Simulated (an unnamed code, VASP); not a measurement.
## One calculation of FeS2, two programs

File POSCAR:

```
FeS2
1.0
    5.2927152463      0.0000000000      0.0000000000
    0.0000000000      5.2927152463      0.0000000000
    0.0000000000      0.0000000000      5.2927152463
Fe S
4 8
Direct
    0.0000000000      0.5000000000      0.5000000000
    0.5000000000      0.5000000000      0.0000000000
    0.5000000000      0.0000000000      0.5000000000
    0.0000000000      0.0000000000      0.0000000000
    0.3849931412      0.1150068588      0.8849931412
    0.1150068588      0.8849931412      0.3849931412
    0.8849931412      0.3849931412      0.1150068588
    0.6150068588      0.6150068588      0.6150068588
    0.3849931412      0.3849931412      0.3849931412
    0.1150068588      0.6150068588      0.8849931412
    0.8849931412      0.1150068588      0.6150068588
    0.6150068588      0.8849931412      0.1150068588
```

Contents of INCAR.step1:

```
PREC = Accurate
ENCUT = 760
ISMEAR = 0
SIGMA = 0.01
LREAL = False
LASPH = True
NELM = 120
NBANDS = 68
GGA = PE
ALGO = Normal
EDIFF = 1E-5
LWAVE = True
LCHARG = False
GGA_COMPAT = False
```

Contents of INCAR.step2:

```
PREC = Accurate
ENCUT = 760
EDIFF = 1E-6
ISMEAR = 0
SIGMA = 0.01
LREAL = False
LASPH = True
NELM = 120
ALGO = Normal
ISIF = 2
LWAVE = False
LCHARG = False
METAGGA = R2SCAN
LMIXTAU = True
NBANDS = 68
ISTART = 1
GGA_COMPAT = False
```

File KPOINTS:

```
Automatic mesh
0
Gamma
  4 4 4
```

Input for the unnamed code:

```yaml
crystal:
  lattice:
    - [5.2927152463, 0.0, 0.0]
    - [0.0, 5.2927152463, 0.0]
    - [0.0, 0.0, 5.2927152463]
  atoms:
    - { symbol: Fe, position: [0.0, 0.5, 0.5] }
    - { symbol: Fe, position: [0.5, 0.5, 0.0] }
    - { symbol: Fe, position: [0.5, 0.0, 0.5] }
    - { symbol: Fe, position: [0.0, 0.0, 0.0] }
    - { symbol: S, position: [0.3849931412, 0.1150068588, 0.8849931412] }
    - { symbol: S, position: [0.1150068588, 0.8849931412, 0.3849931412] }
    - { symbol: S, position: [0.8849931412, 0.3849931412, 0.1150068588] }
    - { symbol: S, position: [0.6150068588, 0.6150068588, 0.6150068588] }
    - { symbol: S, position: [0.3849931412, 0.3849931412, 0.3849931412] }
    - { symbol: S, position: [0.1150068588, 0.6150068588, 0.8849931412] }
    - { symbol: S, position: [0.8849931412, 0.1150068588, 0.6150068588] }
    - { symbol: S, position: [0.6150068588, 0.8849931412, 0.1150068588] }
kpoints:
  mp_grid: { grid: [4, 4, 4] }
hamiltonian:
  xc: r2scan
scf:
  occupations: { method: fixed }
  n_extra_bands: 7
output:
  forces: true
  stress: true
  eigenvalues: true
```

Alike in both runs: task single point; functional r2SCAN; k mesh 4 × 4 × 4; no spin polarisation.

```csv
,VASP,unnamed code
version,VASP 6.6.1,unnamed code
potentials or method,"VASP PAW PBE potentials, release 64 (Fe_sv, S)","plane waves, PAW"
plane-wave cutoff (eV),760,500
occupations,"gaussian, width 0.01 eV",fixed
valence electrons in the cell,112,112
```

|  | VASP | unnamed code | unnamed code less VASP |
| --- | --- | --- | --- |
| gap on the k mesh at the Fermi level (eV) | 0.91 | 0.91 | -0.002 |
| pressure (GPa) | 10.7 | 11.4 | +0.66 |
| rms of the force components (eV/Å) | 0.060 | 0.087 | +0.0271 |

VASP's potentials were made for PBE, not for r2SCAN. Atom by atom the forces differ by 0.027 eV/Å (rms over components).

How long it took:

|  | unnamed code | VASP |
| --- | --- | --- |
| wall time | 10 s | not given |
| run on | 2 threads | 1 core |
| processor | Arm Neoverse V1 | Intel Xeon Platinum 8259CL (Skylake/Cascade Lake) |
| launch command | `dft run input.yaml --threads 2 --pin off --max-ram 3686MiB --backend cpu --events-out ev --progress --plain --runs-dir out` | `mpirun -np 1 vasp_std > vasp.out` |

Each time is that of a single run on a shared host, so it is rough. A run may also have computed things that aren't shown. The unnamed code was a development build. These times show the scale of the cost.
